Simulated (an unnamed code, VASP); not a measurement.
# Two plane-wave programs on YVC4N4

```
Y V C N
1.0
     7.98569    0.00000    0.00000
     0.00000    7.98569    0.00000
     0.00000    0.00000    3.72068
Y V C N
1 1 4 4
Direct
  0.00000 0.00000 0.00000
  0.50000 0.50000 0.00000
  0.21751 0.78249 0.00000
  0.78249 0.21751 0.00000
  0.21751 0.21751 0.00000
  0.78249 0.78249 0.00000
  0.32137 0.67863 0.00000
  0.67863 0.32137 0.00000
  0.32137 0.32137 0.00000
  0.67863 0.67863 0.00000
```

Alike in both runs: functional PBE; k mesh 2 × 2 × 6; occupations gaussian, width 0.1 eV; collinear spin.

The unnamed code relaxed the structure, and its values are those at the end. VASP's run is a single point on that final structure, the one shown.

```csv
,VASP,unnamed code
version,VASP 6.6.1,unnamed code
potentials or method,"VASP PAW PBE potentials, release 64 (Y_sv, V_sv, C, N)","scalar-relativistic, plane waves, PAW"
plane-wave cutoff (eV),520,420
valence electrons in the cell,60,60
```

|  | VASP | unnamed code | unnamed code less VASP |
| --- | --- | --- | --- |
| gap on the k mesh at the Fermi level (eV) | none | none | - |
| pressure (GPa) | 0.7 | 0.2 | -0.50 |
| rms of the force components (eV/Å) | 0.130 | 0.009 | -0.1211 |
| net moment per atom (μB) | 0.30 | 0.39 | +0.095 |
| size of the moment on the site where the two differ most (μB) | 2.43 | 1.92 | -0.517 |

Site moments also hang on the region over which each program counts them. A gap of «none» marks a metal or a gap that the smearing closes.

The k mesh is coarse, so the values compare programs but aren't converged. Noted on VASP's run: the standard files for N, O and F lose accuracy on very short bonds.

Cost of the runs:

|  | unnamed code | VASP |
| --- | --- | --- |
| wall time | 29 s | not given |
| run on | 1 thread | 1 core |
| processor | Intel Xeon 6975P-C (Granite Rapids) | Intel Xeon 6975P-C (Granite Rapids) |
| launch command | `dft run input.yaml --threads 1 --pin off --max-ram 2560MiB --backend cpu --events-out ev --progress --plain --runs-dir out` | `mpirun -np 1 vasp_std > vasp.out` |

Each time is that of a single run on a shared host, so it is rough. The unnamed code's time covers its whole relaxation, of 2 steps. The unnamed code was a development build. These times show the scale of the cost.
